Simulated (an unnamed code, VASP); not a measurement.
# Two plane-wave programs on Be3ZnSe4

INCAR

```
PREC = Accurate
ENCUT = 520
EDIFF = 1E-6
ISMEAR = 0
SIGMA = 0.1
LREAL = F
LASPH = T
NELM = 80
ALGO = Normal
ISIF = 2
LWAVE = F
LCHARG = T
GGA = PE
LELF = T
LVHAR = T
NBANDS = 31
```

KPOINTS

```
regular mesh
0
Gamma
  4 4 4
```

POSCAR

```
Be3ZnSe4
1.0
    5.3064095700      0.0000000000      0.0000000000
    0.0000000000      5.3064095700      0.0000000000
    0.0000000000      0.0000000000      5.3064095700
Be Zn Se
3 1 4
Direct
    0.5000000000      0.0000000000      0.0000000000
    0.0000000000      0.0000000000      0.5000000000
    0.0000000000      0.5000000000      0.0000000000
    0.5000000000      0.5000000000      0.5000000000
    0.7500000000      0.2500000000      0.7500000000
    0.7500000000      0.7500000000      0.2500000000
    0.2500000000      0.2500000000      0.2500000000
    0.2500000000      0.7500000000      0.7500000000
```

Input for the unnamed code:

```yaml
crystal:
  lattice:
    - [5.30640957, 0.0, 0.0]
    - [0.0, 5.30640957, 0.0]
    - [0.0, 0.0, 5.30640957]
  atoms:
    - { symbol: Be, position: [0.5, 0.0, 0.0] }
    - { symbol: Be, position: [0.0, 0.0, 0.5] }
    - { symbol: Be, position: [0.0, 0.5, 0.0] }
    - { symbol: Zn, position: [0.5, 0.5, 0.5] }
    - { symbol: Se, position: [0.75, 0.25, 0.75] }
    - { symbol: Se, position: [0.75, 0.75, 0.25] }
    - { symbol: Se, position: [0.25, 0.25, 0.25] }
    - { symbol: Se, position: [0.25, 0.75, 0.75] }
basis:
  ecutwfc: 420
kpoints:
  mp_grid: { grid: [4, 4, 4] }
hamiltonian:
  xc: pbe
scf:
  occupations: { method: gaussian, width: 0.1 }
  lower_state_search: "off"
output:
  forces: true
  stress: true
  eigenvalues: true
```

Alike in both runs: task single point; functional PBE; k mesh 4 × 4 × 4; occupations gaussian, width 0.1 eV; no spin polarisation.

|  | VASP | unnamed code |
| --- | --- | --- |
| version | VASP 6.6.1 | unnamed code |
| potentials or method | VASP PAW PBE potentials, release 64 (Be, Zn, Se) | scalar-relativistic, plane waves, PAW |
| plane-wave cutoff (eV) | 520 | 420 |
| valence electrons in the cell | 42 | 82 |

VASP gave:

- gap on the k mesh at the Fermi level (eV): 2.68
- least direct gap on the mesh (eV): 2.68
- pressure (GPa): 2.1

Problem. Estimate the unnamed code's values.

Solution. gap on the k mesh at the Fermi level (eV): 2.69; least direct gap on the mesh (eV): 2.69; pressure (GPa): 1.9.

VASP's potentials hold 42 valence electrons a cell and the unnamed code's 82, so a difference there can come from the potentials and not from the codes.

How long it took:

- unnamed code: 3 s of wall time on 1 thread of an Intel Xeon 6975P-C (Granite Rapids), started by `dft run input.yaml --threads 1 --pin off --max-ram 2560MiB --backend cpu --events-out ev --progress --plain --runs-dir out`.

Each run was timed once on a host shared with other jobs, which can slow it. A time includes anything else that the run computed. The unnamed code was a development build. These times show the scale of the cost.
